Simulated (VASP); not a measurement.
# BaTiO3 (Pm-3m) in VASP: further runs

The runs below take BaTiO3 through single point, with PBEsol.

Everything below comes from runs of VASP 6.6.1. Logs are shortened: lines on timing, memory, paths and dates and some standing lists are left out, and cuts for length are marked.

### 1 The cell of the first run

The structure is cubic, space group Pm-3m (No. 221). The conventional cell has a = 3.970 Å, b = 3.970 Å, c = 3.970 Å, α = 90.00°, β = 90.00°, γ = 90.00°. Ba (site symmetry m-3m) has 12 O at 2.81 Å and 8 Ti at 3.44 Å within 3.7 Å. O (site symmetry 4/mmm) has 2 Ti at 1.99 Å within 2.6 Å. Ti (site symmetry m-3m) has 6 O at 1.99 Å within 2.6 Å.

### 2 Single point, PBEsol

File INCAR:

```
PREC = Accurate
ENCUT = 600
EDIFF = 1E-6
ISMEAR = 0
SIGMA = 0.02
LREAL = F
LASPH = T
NELM = 120
ALGO = Normal
ISIF = 2
LWAVE = F
LCHARG = F
GGA = PS
NBANDS = 28
GGA_COMPAT = F
```

File KPOINTS:

```
Automatic mesh
0
Gamma
  8 8 8
```

File POSCAR:

```
BaTiO3
1.0
    3.9701864722      0.0000000000      0.0000000000
    0.0000000000      3.9701864722      0.0000000000
    0.0000000000      0.0000000000      3.9701864722
Ba O Ti
1 3 1
Direct
    0.0000000000      0.0000000000      0.0000000000
    0.5000000000      0.5000000000      0.0000000000
    0.0000000000      0.5000000000      0.5000000000
    0.5000000000      0.0000000000      0.5000000000
    0.5000000000      0.5000000000      0.5000000000
```

Potentials or basis: VASP PAW PBE potentials, release 64 (Ba_sv, O, Ti_sv).

Started as:

```
> cat potpaw_PBE.64/Ba_sv/POTCAR potpaw_PBE.64/O/POTCAR potpaw_PBE.64/Ti_sv/POTCAR > POTCAR
> mpirun -np 1 vasp_std > vasp.out
```

OUTCAR:

```text
PREC = Accurate
   ENCUT = 600
   EDIFF = 1E-6
   ISMEAR = 0
   LREAL = F
   LASPH = T
   NELM = 120
   ISIF = 2
   GGA = PS

 ion  position               nearest neighbor table
   1  0.000  0.000  0.000-   2 2.81   3 2.81   4 2.81   3 2.81   4 2.81   2 2.81   3 2.81   3 2.81
                             2 2.81   4 2.81   4 2.81   2 2.81   5 3.44   5 3.44   5 3.44   5 3.44
   2  0.500  0.500  0.000-   5 1.99   5 1.99   1 2.81   1 2.81   1 2.81   1 2.81
   3  0.000  0.500  0.500-   5 1.99   5 1.99   1 2.81   1 2.81   1 2.81   1 2.81
   4  0.500  0.000  0.500-   5 1.99   5 1.99   1 2.81   1 2.81   1 2.81   1 2.81
   5  0.500  0.500  0.500-   2 1.99   3 1.99   4 1.99   2 1.99   4 1.99   3 1.99   1 3.44   1 3.44
                             1 3.44   1 3.44   1 3.44   1 3.44   1 3.44   1 3.44

  LATTYP: Found a simple cubic cell.
 ALAT       =     3.9701864722

  Lattice vectors:

 A1 = (   3.9701864722,   0.0000000000,   0.0000000000)
 A2 = (   0.0000000000,   3.9701864722,   0.0000000000)
 A3 = (   0.0000000000,   0.0000000000,   3.9701864722)

Analysis of symmetry for initial positions (statically):
=====================================================================
 Subroutine PRICEL returns:
 Original cell was already a primitive cell.

 Routine SETGRP: Setting up the symmetry group for a
 simple cubic supercell.

 Subroutine GETGRP returns: Found 48 space group operations
 (whereof 48 operations were pure point group operations)
 out of a pool of 48 trial point group operations.

The static configuration has the point symmetry O_h .

Analysis of symmetry for dynamics (positions and initial velocities):
=====================================================================
 Subroutine PRICEL returns:
 Original cell was already a primitive cell.

 Routine SETGRP: Setting up the symmetry group for a
 simple cubic supercell.

 Subroutine GETGRP returns: Found 48 space group operations
 (whereof 48 operations were pure point group operations)
 out of a pool of 48 trial point group operations.

The dynamic configuration has the point symmetry O_h .

 Subroutine INISYM returns: Found 48 space group operations
 (whereof 48 operations are pure point group operations),
 and found     1 'primitive' translations

----------------------------------------------------------------------------------------

                                     Primitive cell

  volume of cell :      62.5796

  direct lattice vectors                    reciprocal lattice vectors
     3.970186472  0.000000000  0.000000000     0.251877338  0.000000000  0.000000000
     0.000000000  3.970186472  0.000000000     0.000000000  0.251877338  0.000000000
     0.000000000  0.000000000  3.970186472     0.000000000  0.000000000  0.251877338

  length of vectors
     3.970186472  3.970186472  3.970186472     0.251877338  0.251877338  0.251877338

  position of ions in fractional coordinates (direct lattice)
     0.000000000  0.000000000  0.000000000
     0.500000000  0.500000000  0.000000000
     0.000000000  0.500000000  0.500000000
     0.500000000  0.000000000  0.500000000
     0.500000000  0.500000000  0.500000000

  ion indices of the primitive-cell ions
   primitive index   ion index
                 1           1
                 2           2
                 3           3
                 4           4
                 5           5

----------------------------------------------------------------------------------------

 KPOINTS: Automatic mesh

Automatic generation of k-mesh.
 Grid dimensions read from file:
 generate k-points for:    8    8    8

 Generating k-lattice:

  Cartesian coordinates                     Fractional coordinates (reciprocal lattice)
     0.031484667  0.000000000  0.000000000     0.125000000  0.000000000  0.000000000
     0.000000000  0.031484667  0.000000000     0.000000000  0.125000000  0.000000000
     0.000000000  0.000000000  0.031484667     0.000000000  0.000000000  0.125000000

  Length of vectors
     0.031484667  0.031484667  0.031484667

  Shift w.r.t. Gamma in fractional coordinates (k-lattice)
     0.000000000  0.000000000  0.000000000

 Subroutine IBZKPT returns following result:
 ===========================================

 Found     35 irreducible k-points:

 Following reciprocal coordinates:
            Coordinates               Weight
  0.000000  0.000000  0.000000      1.000000
  0.125000  0.000000  0.000000      6.000000
  0.250000  0.000000  0.000000      6.000000
  0.375000  0.000000  0.000000      6.000000
  0.500000  0.000000  0.000000      3.000000
  0.125000  0.125000  0.000000     12.000000
[... 16 lines left out ...]
  0.375000  0.375000  0.125000     24.000000
  0.500000  0.375000  0.125000     24.000000
 [... further k-points ...]
   k-points           NKPTS =     35   k-points in BZ     NKDIM =     35   number of bands    NBANDS=     28
   number of dos      NEDOS =    301   number of ions     NIONS =      5
   total plane-waves  NPLWV =  32768
   dimension x,y,z NGX =    32 NGY =   32 NGZ =   32
   dimension x,y,z NGXF=    64 NGYF=   64 NGZF=   64
   ions per type =               1   3   1
   NGX,Y,Z   is equivalent  to a cutoff of  13.40, 13.40, 13.40 a.u.
   NGXF,Y,Z  is equivalent  to a cutoff of  26.80, 26.80, 26.80 a.u.
 SYSTEM =  unknown system
   PREC   = accura    normal or accurate (medium, high low for compatibility)
   ISTART =      0    job   : 0-new  1-cont  2-samecut
   ICHARG =      2    charge: 1-file 2-atom 10-const
   ISPIN  =      1    spin polarized calculation?
   LNONCOLLINEAR =      F non collinear calculations
   LSORBIT =      F    spin-orbit coupling
   LASPH  =      T    aspherical Exc in radial PAW
   ENCUT  =  600.0 eV  44.10 Ry    6.64 a.u.   7.93  7.93  7.93*2*pi/ulx,y,z
   NELM   =    120;   NELMIN=  2; NELMDL= -5     # of ELM steps
   EDIFF  = 0.1E-05   stopping-criterion for ELM
   LREAL  =      F    real-space projection
   EDIFFG = 0.1E-04   stopping-criterion for IOM
   NSW    =      0    number of steps for IOM
   IBRION =     -1    ionic relax: 0-MD 1-quasi-New 2-CG
   NFREE  =      0    steps in history (QN), initial steepest desc. (CG)
   ISIF   =      2    stress and relaxation
   ISYM   =      2    0-nonsym 1-usesym 2-fastsym
   POTIM  = 0.5000    time-step for ionic-motion
   TEBEG  =    0.0;   TEEND  =   0.0 temperature during run
   PSTRESS=    0.0 pullay stress
   NELECT =      40.0000    total number of electrons
   NUPDOWN=      -1.0000    fix difference up-down
   EMIN   =  10.00;   EMAX   =-10.00  energy-range for DOS
   EFERMI =   0.00;   METHOD = LEGACY
   ISMEAR =     0;   SIGMA  =   0.02  broadening in eV -4-tet -1-fermi 0-gaus
   EFERMI_NEDOS =   21; number of points for ismear=-14 and -15
   IALGO  =     38    algorithm
   IMIX   =      4    mixing-type and parameters
     AMIX     =   0.40;   BMIX     =  1.00
     AMIX_MAG =   1.60;   BMIX_MAG =  1.00
  volume/ion in A,a.u.               =      12.52        84.46
  Fermi-wavevector in a.u.,A,eV,Ry     =   1.410210  2.664911 27.057817  1.988693
  Thomas-Fermi vector in A             =   2.532187
   LORBIT       =      0    0 simple, 1 ext, 2 COOP (PROOUT), +10 PAW based schemes
   GGA     = PS    functional components
   LHFCALC =     F    Hartree Fock is set to
   AEXX    =    0.0000 exact exchange contribution
   IVDW    =     0    specifies the selected vdW correction
   LEPSILON=     F    determine dielectric tensor
   LRPA    =     F    only Hartree local field effects (RPA)
 non-spin polarized calculation
 Gauss-broadening in eV      SIGMA  =   0.02
  energy-cutoff  :      600.00
  volume of cell :       62.58
 maximum number of plane-waves:      2176
 NGX is ok and might be reduce to    32
   NGX = 15   NGY = 15   NGZ = 15

 number of electron      39.9999981 magnetization

 Free energy of the ion-electron system (eV)
  ---------------------------------------------------
  ext. energy  EPLUGINS =         0.00000000
  ---------------------------------------------------
  free energy    TOTEN  =       -41.98265310 eV

  energy without entropy =      -41.98265310  energy(sigma->0) =      -41.98265310

 E-fermi :   3.9844     XC(G=0): -11.6462

 val. band max:        3.8790922033   @ k =   0.5000   0.5000   0.5000
 cond. band min:       5.6247385451   @ k =   0.0000   0.0000   0.0000
 fundamental gap:      1.7456463417
 Fermi energy:         3.9844261422

 k-point     1 :       0.0000    0.0000    0.0000
  band No.  band energies     occupation
      1     -52.3873      2.00000
      2     -28.7259      2.00000
      3     -28.7259      2.00000
      4     -28.7259      2.00000
      5     -20.8260      2.00000
      6     -12.9908      2.00000
[... 20 lines left out ...]
     27       8.8208      0.00000
     28      11.3371      0.00000

 k-point     2 :       0.1250    0.0000    0.0000
  band No.  band energies     occupation
      1     -52.3871      2.00000
      2     -28.7348      2.00000
      3     -28.7255      2.00000
      4     -28.7255      2.00000
      5     -20.8060      2.00000
      6     -13.0038      2.00000
[... 20 lines left out ...]
     27       9.1441      0.00000
     28      11.7228      0.00000

 k-point     3 :       0.2500    0.0000    0.0000
  band No.  band energies     occupation
      1     -52.3867      2.00000
      2     -28.7564      2.00000
      3     -28.7247      2.00000
      4     -28.7247      2.00000
      5     -20.7568      2.00000
      6     -13.0891      2.00000
[... 20 lines left out ...]
     27       9.9983      0.00000
     28      12.3173      0.00000

 k-point     4 :       0.3750    0.0000    0.0000
  band No.  band energies     occupation
      1     -52.3862      2.00000
      2     -28.7778      2.00000
      3     -28.7238      2.00000
      4     -28.7238      2.00000
      5     -20.7064      2.00000
      6     -13.2178      2.00000
[... 578 lines left out ...]
     27      12.3044      0.00000
     28      12.5021      0.00000

 k-point    23 :       0.3750    0.3750    0.1250
  band No.  band energies     occupation
      1     -52.3851      2.00000
      2     -28.7743      2.00000
      3     -28.7738      2.00000
      4     -28.7305      2.00000
      5     -20.6133      2.00000
      6     -12.7380      2.00000
[... 20 lines left out ...]
     27      12.2343      0.00000
     28      12.8730      0.00000

 k-point    24 :       0.5000    0.3750    0.1250
  band No.  band energies     occupation
      1     -52.3849      2.00000
      2     -28.7826      2.00000
      3     -28.7735      2.00000
      4     -28.7301      2.00000
      5     -20.5994      2.00000
      6     -12.6798      2.00000
[... 20 lines left out ...]
     27      12.1428      0.00000
     28      13.0029      0.00000

 [... further k-points ...]

------------------------ aborting loop because EDIFF is reached ----------------------------------------

  FORCE on cell =-STRESS in cart. coord.  units (eV):
  Direction    XX          YY          ZZ          XY          YZ          ZX
  --------------------------------------------------------------------------------------
  -------------------------------------------------------------------------------------
  Total        0.7088347      0.7088347      0.7088347      0.0000000      0.0000000     -0.0000000
  in kB       18.1477519     18.1477519     18.1477519      0.0000000      0.0000000     -0.0000000
  external PRESSURE =      18.1477519 kB  Pullay stress =       0.0000000 kB

 VOLUME and BASIS-vectors are now :
 -----------------------------------------------------------------------------
  energy-cutoff  :      600.00
  volume of cell :       62.58
      direct lattice vectors                 reciprocal lattice vectors
     3.970186472  0.000000000  0.000000000     0.251877338  0.000000000  0.000000000
     0.000000000  3.970186472  0.000000000     0.000000000  0.251877338  0.000000000
     0.000000000  0.000000000  3.970186472     0.000000000  0.000000000  0.251877338

 POSITION                                       TOTAL-FORCE (eV/Angst)
 -----------------------------------------------------------------------------------
      0.00000      0.00000      0.00000         0.000000      0.000000      0.000000
      1.98509      1.98509      0.00000         0.000000      0.000000      0.000000
      0.00000      1.98509      1.98509         0.000000      0.000000      0.000000
      1.98509      0.00000      1.98509         0.000000      0.000000      0.000000
      1.98509      1.98509      1.98509         0.000000      0.000000      0.000000
 -----------------------------------------------------------------------------------
    total drift:                                0.000000     -0.000000     -0.000000

  FREE ENERGIE OF THE ION-ELECTRON SYSTEM (eV)
  ---------------------------------------------------
  free  energy   TOTEN  =       -41.9826530998 eV

  energy  without entropy=      -41.9826530998  energy(sigma->0) =      -41.98265310
```

It took 67 s on 1 thread of Intel Xeon 8481C, shared host; peak memory 0.23 GiB.

What came out:

```
Free energy            : -41.9827 eV
Pressure               : 1.8 GPa
Band gap on the k mesh : 1.75 eV (least direct gap 1.87 eV)
```

Levels at points of the mesh, in eV from the valence-band top:
| k point | band 16 | band 17 | band 18 | band 19 | band 20 | band 21 | band 22 | band 23 | band 24 | band 25 |
| --- | --- | --- | --- | --- | --- | --- | --- | --- | --- | --- |
| (0.00, 0.00, 0.00) | -1.15 | -1.15 | -0.12 | -0.12 | -0.12 | 1.75 | 1.75 | 1.75 | 4.10 | 4.10 |
| (0.50, 0.00, 0.00) | -2.03 | -1.88 | -1.88 | -0.72 | -0.72 | 1.92 | 3.61 | 3.61 | 4.11 | 6.19 |
| (0.50, 0.50, 0.00) | -2.83 | -1.73 | -0.86 | -0.86 | -0.10 | 3.62 | 3.62 | 4.04 | 4.99 | 7.91 |
| (0.50, 0.50, 0.50) | -2.41 | -2.41 | 0.00 | 0.00 | 0.00 | 4.32 | 4.32 | 4.32 | 6.74 | 6.74 |

Caveat: the PAW data sets were made with another functional, which shifts forces and pressure a little; spin-orbit coupling is left out, which moves the levels of the heavy elements. A k mesh can miss the band edges.

(Part 1 of 2 ends here.)
